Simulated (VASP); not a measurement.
# CoPdO2 (R-3m) in VASP: further runs, part 2 of 3

VASP 6.6.1. Earlier steps stand in the parts before.

## (4) Relaxation of cell and atoms, PBEsol

Contents of INCAR:

```
SYSTEM = CoPdO2
ALGO = Normal ; EDIFF = 1E-6
EDIFFG = -0.05 ; ENCUT = 600
GGA = PS ; IBRION = 2
ISIF = 3 ; ISMEAR = 0
LASPH = .True. ; LCHARG = .False.
LREAL = .False. ; LWAVE = .False.
NELM = 100 ; NSW = 100
PREC = Accurate ; SIGMA = 0.1
```

Contents of KPOINTS:

```
k-points
0
Gamma
  9 9 9
  0 0 0
```

Contents of POSCAR:

```
CoPdO2
1.0
    1.4224995077      0.8212804737      5.9600000000
   -1.4224995077      0.8212804737      5.9600000000
    0.0000000000     -1.6425609474      5.9600000000
Co Pd O
1 1 2
Direct
    0.5000000000      0.5000000000      0.5000000000
    0.0000000000      0.0000000000      0.0000000000
    0.1121500000      0.1121500000      0.1121500000
    0.8878500000      0.8878500000      0.8878500000
```

Potentials or basis: VASP PAW PBE potentials, release 64 (Co, Pd, O).

Run with:

```
$ cat potpaw_PBE.64/Co/POTCAR potpaw_PBE.64/Pd/POTCAR potpaw_PBE.64/O/POTCAR > POTCAR
$ mpirun -np 1 vasp_std > vasp.out
```

OUTCAR:

```text
SYSTEM = CoPdO2
   EDIFF = 1E-6
   EDIFFG = -0.05
   ENCUT = 600
   GGA = PS
   IBRION = 2
   ISIF = 3
   ISMEAR = 0
   LASPH = .True.
   LREAL = .False.
   NELM = 100
   NSW = 100
   PREC = Accurate

 ion  position               nearest neighbor table
   1  0.500  0.500  0.500-   3 1.91   3 1.91   4 1.91   4 1.91   3 1.91   4 1.91
   2  0.000  0.000  0.000-   3 2.01   4 2.01
   3  0.112  0.112  0.112-   1 1.91   1 1.91   1 1.91   2 2.01
   4  0.888  0.888  0.888-   1 1.91   1 1.91   1 1.91   2 2.01

  LATTYP: Found a trigonal (rhomboedric) cell.
 ALAT       =     6.1822007785
 COS(alpha) =     0.8941116858

  Lattice vectors:

 A1 = (   1.4224995077,   0.8212804737,   5.9600000000)
 A2 = (  -1.4224995077,   0.8212804737,   5.9600000000)
 A3 = (   0.0000000000,  -1.6425609474,   5.9600000000)

Analysis of symmetry for initial positions (statically):
=====================================================================
 Subroutine PRICEL returns:
 Original cell was already a primitive cell.

 Routine SETGRP: Setting up the symmetry group for a
 trigonal (rhombohedral) supercell.

 Subroutine GETGRP returns: Found 12 space group operations
 (whereof 12 operations were pure point group operations)
 out of a pool of 12 trial point group operations.

The static configuration has the point symmetry D_3d.

Analysis of symmetry for dynamics (positions and initial velocities):
=====================================================================
 Subroutine PRICEL returns:
 Original cell was already a primitive cell.

 Routine SETGRP: Setting up the symmetry group for a
 trigonal (rhombohedral) supercell.

 Subroutine GETGRP returns: Found 12 space group operations
 (whereof 12 operations were pure point group operations)
 out of a pool of 12 trial point group operations.

The dynamic configuration has the point symmetry D_3d.

 Subroutine INISYM returns: Found 12 space group operations
 (whereof 12 operations are pure point group operations),
 and found     1 'primitive' translations

----------------------------------------------------------------------------------------

                                     Primitive cell

  volume of cell :      41.7774

  direct lattice vectors                    reciprocal lattice vectors
     1.422499508  0.821280474  5.960000000     0.351493971  0.202935138  0.055928412
    -1.422499508  0.821280474  5.960000000    -0.351493971  0.202935138  0.055928412
     0.000000000 -1.642560947  5.960000000     0.000000000 -0.405870277  0.055928412

  length of vectors
     6.182200779  6.182200779  6.182200779     0.409705588  0.409705588  0.409705588

  position of ions in fractional coordinates (direct lattice)
     0.500000000  0.500000000  0.500000000
     0.000000000  0.000000000  0.000000000
     0.112150000  0.112150000  0.112150000
     0.887850000  0.887850000  0.887850000

  ion indices of the primitive-cell ions
   primitive index   ion index
                 1           1
                 2           2
                 3           3
                 4           4

----------------------------------------------------------------------------------------

 KPOINTS: k-points

[... 26 lines left out ...]
  0.222222 -0.000000 -0.000000      6.000000
  0.333333 -0.000000  0.000000      6.000000
  0.444444 -0.000000 -0.000000      6.000000
  0.111111  0.111111 -0.000000      6.000000
[... 16 lines left out ...]
 -0.333333  0.333333  0.000000      6.000000
  0.444444  0.444444 -0.000000      6.000000
 [... further k-points ...]
   k-points           NKPTS =     85   k-points in BZ     NKDIM =     85   number of bands    NBANDS=     19
   number of dos      NEDOS =    301   number of ions     NIONS =      4
   total plane-waves  NPLWV = 125000
   dimension x,y,z NGX =    50 NGY =   50 NGZ =   50
   dimension x,y,z NGXF=   100 NGYF=  100 NGZF=  100
   ions per type =               1   1   2
   NGX,Y,Z   is equivalent  to a cutoff of  13.45, 13.45, 13.45 a.u.
   NGXF,Y,Z  is equivalent  to a cutoff of  26.89, 26.89, 26.89 a.u.
 SYSTEM =  CoPdO2
   PREC   = accura    normal or accurate (medium, high low for compatibility)
   ISTART =      0    job   : 0-new  1-cont  2-samecut
   ICHARG =      2    charge: 1-file 2-atom 10-const
   ISPIN  =      1    spin polarized calculation?
   LNONCOLLINEAR =      F non collinear calculations
   LSORBIT =      F    spin-orbit coupling
   LASPH  =      T    aspherical Exc in radial PAW
   ENCUT  =  600.0 eV  44.10 Ry    6.64 a.u.  12.35 12.35 12.35*2*pi/ulx,y,z
   NELM   =    100;   NELMIN=  2; NELMDL= -5     # of ELM steps
   EDIFF  = 0.1E-05   stopping-criterion for ELM
   LREAL  =      F    real-space projection
   EDIFFG = -.5E-01   stopping-criterion for IOM
   NSW    =    100    number of steps for IOM
   IBRION =      2    ionic relax: 0-MD 1-quasi-New 2-CG
   NFREE  =      1    steps in history (QN), initial steepest desc. (CG)
   ISIF   =      3    stress and relaxation
   ISYM   =      2    0-nonsym 1-usesym 2-fastsym
   POTIM  = 0.5000    time-step for ionic-motion
   TEBEG  =    0.0;   TEEND  =   0.0 temperature during run
   PSTRESS=    0.0 pullay stress
   NELECT =      31.0000    total number of electrons
   NUPDOWN=      -1.0000    fix difference up-down
   EMIN   =  10.00;   EMAX   =-10.00  energy-range for DOS
   EFERMI =   0.00;   METHOD = LEGACY
   ISMEAR =     0;   SIGMA  =   0.10  broadening in eV -4-tet -1-fermi 0-gaus
   EFERMI_NEDOS =   21; number of points for ismear=-14 and -15
   IALGO  =     38    algorithm
   IMIX   =      4    mixing-type and parameters
     AMIX     =   0.40;   BMIX     =  1.00
     AMIX_MAG =   1.60;   BMIX_MAG =  1.00
  volume/ion in A,a.u.               =      10.44        70.48
  Fermi-wavevector in a.u.,A,eV,Ry     =   1.482114  2.800790 29.887410  2.196663
  Thomas-Fermi vector in A             =   2.595941
   LORBIT       =      0    0 simple, 1 ext, 2 COOP (PROOUT), +10 PAW based schemes
   GGA     = PS    functional components
   LHFCALC =     F    Hartree Fock is set to
   AEXX    =    0.0000 exact exchange contribution
   IVDW    =     0    specifies the selected vdW correction
   LEPSILON=     F    determine dielectric tensor
   LRPA    =     F    only Hartree local field effects (RPA)
 conjugate gradient relaxation of ions
 non-spin polarized calculation
 Gauss-broadening in eV      SIGMA  =   0.10
  energy-cutoff  :      600.00
  volume of cell :       41.78
 maximum number of plane-waves:      1407
 NGX is ok and might be reduce to    50
   NGX = 25   NGY = 25   NGZ = 25

--------------------------------------- Ionic step        1  -------------------------------------------

 number of electron      30.9999998 magnetization

 Free energy of the ion-electron system (eV)
  ---------------------------------------------------
  ext. energy  EPLUGINS =         0.00000000
  ---------------------------------------------------
  free energy    TOTEN  =       -27.74078370 eV

  energy without entropy =      -27.73525374  energy(sigma->0) =      -27.73801872

------------------------ aborting loop because EDIFF is reached ----------------------------------------

  FORCE on cell =-STRESS in cart. coord.  units (eV):
  Direction    XX          YY          ZZ          XY          YZ          ZX
  --------------------------------------------------------------------------------------
  -------------------------------------------------------------------------------------
  Total       -2.0057315     -2.0057315     -2.6950224     -0.0000000      0.0000000      0.0000000
  in kB      -76.9205277    -76.9205277   -103.3550791     -0.0000000      0.0000000      0.0000000
  external PRESSURE =     -85.7320448 kB  Pullay stress =       0.0000000 kB
[... 63 lines left out ...]
--------------------------------------- Ionic step        3  -------------------------------------------

 number of electron      30.9999997 magnetization

 Free energy of the ion-electron system (eV)
  ---------------------------------------------------
  ext. energy  EPLUGINS =         0.00000000
  ---------------------------------------------------
  free energy    TOTEN  =       -27.78468896 eV

  energy without entropy =      -27.77886626  energy(sigma->0) =      -27.78177761

 E-fermi :   8.2337     XC(G=0): -12.8689

 val. band max:        8.2205818669   @ k =   0.4444   0.3333   0.0000
 cond. band min:       8.2390096853   @ k =  -0.2222  -0.3333   0.1111
 fundamental gap:      0.0184278184
 Fermi energy:         8.2337040040

 k-point     1 :       0.0000    0.0000    0.0000
  band No.  band energies     occupation
      1     -13.1219      2.00000
      2     -11.1069      2.00000
      3      -0.8315      2.00000
      4       1.7433      2.00000
      5       1.7433      2.00000
      6       2.7135      2.00000
[... 505 lines left out ...]
      6       2.1885      2.00000
[... 11 lines left out ...]
     18      10.0854      0.00000
     19      11.8460      0.00000

 [... further k-points ...]
[... 5 lines left out ...]
  --------------------------------------------------------------------------------------
  -------------------------------------------------------------------------------------
  Total       -0.0948783     -0.0948783      0.0497933     -0.0000000      0.0000000     -0.0000000
  in kB       -3.7729927     -3.7729927      1.9801119     -0.0000000      0.0000000     -0.0000000
  external PRESSURE =      -1.8552911 kB  Pullay stress =       0.0000000 kB
[... 19 lines left out ...]
  FREE ENERGIE OF THE ION-ELECTRON SYSTEM (eV)
  ---------------------------------------------------
  free  energy   TOTEN  =       -27.7846889564 eV

  energy  without entropy=      -27.7788662633  energy(sigma->0) =      -27.78177761

 reached required accuracy - stopping structural energy minimisation
```

OSZICAR:

```text
N       E                     dE             d eps       ncg     rms          rms(c)
DAV:   1     0.282515581643E+03    0.28252E+03   -0.16947E+04  3230   0.200E+03
[... 36 lines left out ...]
DAV:   4    -0.277919291564E+02    0.16795E+00   -0.33276E-01  4113   0.175E+01    0.119E+00
DAV:   5    -0.277864623647E+02    0.54668E-02   -0.20976E-02  4040   0.184E+00    0.646E-01
DAV:   6    -0.277847687891E+02    0.16936E-02   -0.66462E-03  4700   0.104E+00    0.821E-02
DAV:   7    -0.277846834986E+02    0.85290E-04   -0.52023E-04  3412   0.218E-01    0.286E-02
DAV:   8    -0.277846916006E+02   -0.81020E-05   -0.76806E-05  3392   0.844E-02    0.184E-02
DAV:   9    -0.277846898947E+02    0.17059E-05   -0.10295E-05  3392   0.312E-02    0.838E-03
DAV:  10    -0.277846889564E+02    0.93831E-06   -0.16270E-06  1654   0.239E-02
   3 F= -.27784689E+02 E0= -.27781778E+02  d E =-.439053E-01
```

CONTCAR:

```text
CoPdO2
   1.00000000000000
     1.4071663334192939    0.8124278614012670    5.8736791365684047
    -1.4071663334192939    0.8124278614012670    5.8736791365684047
     0.0000000000000000   -1.6248557228025340    5.8736791365684047
  Co              Pd              O
     1     1     2
Direct
     0.5000000000000000    0.5000000000000000    0.5000000000000000
     0.0000000000000000    0.0000000000000000    0.0000000000000000
     0.1124389956988368    0.1124389956988368    0.1124389956988368
     0.8875610043011631    0.8875610043011631    0.8875610043011631

  0.00000000E+00  0.00000000E+00  0.00000000E+00
  0.00000000E+00  0.00000000E+00  0.00000000E+00
  0.00000000E+00  0.00000000E+00  0.00000000E+00
  0.00000000E+00  0.00000000E+00  0.00000000E+00
```

It took 9.5 min on 1 thread of Intel Xeon 6975P-C (Granite Rapids), shared host; peak memory 0.42 GiB.

Results:

```
Free energy                            : -27.7847 eV
Relaxed volume                         : 10.07 Å³/atom
Relaxed cell                           : a = 6.094 Å, b = 6.094 Å, c = 6.094 Å, α = 26.70°, β = 26.70°, γ = 26.70°
Space group after relaxing (to 0.05 Å) : R-3m (No. 166)
Energy gained by relaxing              : 11.0 meV/atom
Ionic steps                            : 3
Pressure after relaxing                : -0.2 GPa
Largest force after relaxing           : 0.026 eV/Å
```

Forces on the atoms (eV/Å):
```
Co   0.000  0.000  0.000
Pd   0.000  0.000  0.000
O    0.000  0.000  0.026
O    0.000  0.000 -0.026
```

The path:
```
step  energy change (eV)  largest force (eV/Å)  pressure (GPa)  volume (Å³)
   1              0.0000                0.2509           -8.57        41.78
   2              0.0289                0.3096           12.93        38.49
   3             -0.0439                0.0257           -0.19        40.29
```

Final structure:
```yaml
crystal:
  lattice:
    - [1.40717, 0.81243, 5.87368]
    - [-1.40717, 0.81243, 5.87368]
    - [0.00000, -1.62486, 5.87368]
  atoms:
    - { symbol: Co, position: [0.50000, 0.50000, 0.50000] }
    - { symbol: Pd, position: [0.00000, 0.00000, 0.00000] }
    - { symbol: O, position: [0.11244, 0.11244, 0.11244] }
    - { symbol: O, position: [0.88756, 0.88756, 0.88756] }
```

Levels at points of the mesh, in eV from the Fermi level:
| k point | band 14 | band 15 | band 16 | band 17 | band 18 | band 19 |
| --- | --- | --- | --- | --- | --- | --- |
| (0.00, 0.00, 0.00) | -1.66 | -1.66 | -1.14 | 1.99 | 1.99 | 2.87 |

Caveat: the PAW data sets were made with another functional, which shifts forces and pressure a little; an odd number of electrons without spin polarisation forces a metal; a magnetic or distorted state may lie lower; the run has no spin polarisation; semilocal functionals often make such compounds metallic where correlation or magnetic order opens a gap, which also shifts bond lengths; the relaxation stopped at a loose force limit of 0.05 eV/Å, so its end isn't a converged minimum. With open d or f shells a metallic result of PBEsol can be an artefact of self-interaction; +U or a hybrid may open a gap.

## (5) Single point, PBEsol

This run uses another cell than the first one, of 10.08 Å³/atom, 0.965 times its volume.

Contents of INCAR:

```
SYSTEM = CoPdO2
PREC = Accurate
ENCUT = 520
EDIFF = 1E-6
ISMEAR = 0
SIGMA = 0.15
LREAL = .False.
LASPH = .True.
NELM = 80
ALGO = Normal
ISIF = 2
LWAVE = .False.
LCHARG = .True.
GGA = PS
LELF = .True.
LVHAR = .True.
NBANDS = 24
```

Contents of KPOINTS:

```
Automatic mesh
0
Gamma
  12 12 12
  0 0 0
```

Contents of POSCAR:

```
CoPdO2
1.0
    1.4074670527      0.8126014817      5.8741620459
   -1.4074670527      0.8126014817      5.8741620459
    0.0000000000     -1.6252029635      5.8741620459
Co Pd O
1 1 2
Direct
    0.5000000000      0.5000000000      0.5000000000
    0.0000000000      0.0000000000      0.0000000000
    0.1125747499      0.1125747499      0.1125747499
    0.8874252501      0.8874252501      0.8874252501
```

Run with:

```
$ cat potpaw_PBE.64/Co/POTCAR potpaw_PBE.64/Pd/POTCAR potpaw_PBE.64/O/POTCAR > POTCAR
$ mpirun -np 1 vasp_std > vasp.out
```

Run time: 11 min. Hardware: 1 thread of Intel Xeon Platinum 8488C (Sapphire Rapids), shared host; peak memory 0.45 GiB.

Results (log left out):

```
Free energy   : -27.7618 eV
Pressure      : 0.2 GPa
Largest force : 0.025 eV/Å
```

Forces on the atoms (eV/Å):
```
Co   0.000  0.000  0.000
Pd   0.000  0.000  0.000
O    0.000  0.000 -0.025
O    0.000  0.000  0.025
```

Stress tensor (GPa, compression positive):
```
0.06 0.00 0.00
0.00 0.06 0.00
0.00 0.00 0.41
```

Levels at points of the mesh, in eV from the Fermi level:
| k point | band 12 | band 13 | band 14 | band 15 | band 16 | band 17 | band 18 | band 19 | band 20 | band 21 |
| --- | --- | --- | --- | --- | --- | --- | --- | --- | --- | --- |
| (0.00, 0.00, 0.00) | -1.82 | -1.82 | -1.58 | -1.58 | -1.06 | 2.07 | 2.07 | 2.95 | 6.24 | 9.46 |
| (0.50, 0.00, 0.00) | -1.46 | -1.06 | -0.79 | -0.44 | 0.74 | 1.29 | 1.62 | 3.29 | 8.30 | 10.61 |
| (0.50, 0.50, 0.00) | -1.65 | -1.06 | -0.86 | -0.44 | 0.11 | 1.95 | 2.06 | 3.31 | 9.10 | 9.56 |
| (0.50, 0.50, 0.50) | -1.69 | -1.69 | -0.87 | -0.87 | -0.55 | 1.75 | 1.75 | 4.11 | 5.18 | 9.16 |

Caveat: the PAW data sets were made with another functional, which shifts forces and pressure a little; an odd number of electrons without spin polarisation forces a metal; a magnetic or distorted state may lie lower; the run has no spin polarisation; semilocal functionals often make such compounds metallic where correlation or magnetic order opens a gap, which also shifts bond lengths.

[end of part 2 of 3]
